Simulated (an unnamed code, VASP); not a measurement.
Si: VASP beside the unnamed code

POSCAR

```
Si
1.0
    3.8313174605      0.0000000000      0.0000000000
   -1.9156587303      2.8203155131      0.0000000000
    0.0000000000      0.0000000000      6.3326220002
Si
4
Direct
    0.3333333333      0.6666666667      0.0630095000
    0.6666666667      0.3333333333      0.5630095000
    0.3333333333      0.6666666667      0.4369905000
    0.6666666667      0.3333333333      0.9369905000
```

File INCAR.step1:

```
PREC = Accurate
ENCUT = 520
ISMEAR = 0
SIGMA = 0.05
LREAL = F
LASPH = T
NELM = 60
NBANDS = 16
GGA = PE
ALGO = Normal
EDIFF = 1E-4
LWAVE = T
LCHARG = F
```

File INCAR.step2:

```
PREC = Accurate
ENCUT = 520
EDIFF = 1E-7
ISMEAR = 0
SIGMA = 0.05
LREAL = F
LASPH = T
NELM = 60
ALGO = Normal
ISIF = 2
LWAVE = F
LCHARG = F
METAGGA = R2SCAN
LMIXTAU = T
NBANDS = 16
ISTART = 1
```

Contents of KPOINTS:

```
Automatic mesh
0
Gamma
  12 12 6
```

Input for the unnamed code:

```yaml
crystal:
  lattice:
    - [3.8313174605, 0.0, 0.0]
    - [-1.9156587303, 2.8203155131, 0.0]
    - [0.0, 0.0, 6.3326220002]
  atoms:
    - { symbol: Si, position: [0.3333333333, 0.6666666667, 0.0630095] }
    - { symbol: Si, position: [0.6666666667, 0.3333333333, 0.5630095] }
    - { symbol: Si, position: [0.3333333333, 0.6666666667, 0.4369905] }
    - { symbol: Si, position: [0.6666666667, 0.3333333333, 0.9369905] }
basis:
  ecutwfc: 500
kpoints:
  mp_grid: { grid: [12, 12, 6] }
hamiltonian:
  xc: r2scan
scf:
  occupations: { method: gaussian, width: 0.05 }
output:
  forces: true
  stress: true
  eigenvalues: true
```

Change from the starting cell: strain -0.1500 x Voigt [0, 1, 0, 0, 0, 0], atoms carried along.

Alike in both runs: task single point; functional r2SCAN; k mesh 12 × 12 × 6; occupations gaussian, width 0.05 eV; no spin polarisation.

```csv
,VASP,unnamed code
version,VASP 6.6.1,unnamed code
potentials or method,"VASP PAW PBE potentials, release 64 (Si)","scalar-relativistic, plane waves, PAW"
plane-wave cutoff (eV),520,500
valence electrons in the cell,16,16
```

The unnamed code gave:

| Item | Value |
| --- | --- |
| gap on the k mesh at the Fermi level (eV) | none |
| pressure (GPa) | 25.3 |
| traceless stress, the component that is largest in VASP (GPa) | 32.75 |
| rms of the force components (eV/Å) | 2.221 |

Question: Estimate VASP's values.

Answer: gap on the k mesh at the Fermi level (eV): none; pressure (GPa): 25.0; traceless stress, the component that is largest in VASP (GPa): 32.79; rms of the force components (eV/Å): 2.201.

VASP's potentials were made for PBE, not for r2SCAN. Atom by atom the forces differ by 0.020 eV/Å (rms over components). A gap of «none» marks a metal or a gap that the smearing closes.

Cost of the runs:

- unnamed code: 30 s of wall time on 1 thread of an Intel Xeon at 2.7 GHz, started by `dft run input.yaml --threads 1 --pin off --max-ram 2560MiB --backend cpu --events-out ev --progress --plain --runs-dir out`.

Each run was timed once on a shared host, so it is rough. A time includes anything else that the run computed. The unnamed code was a development build.
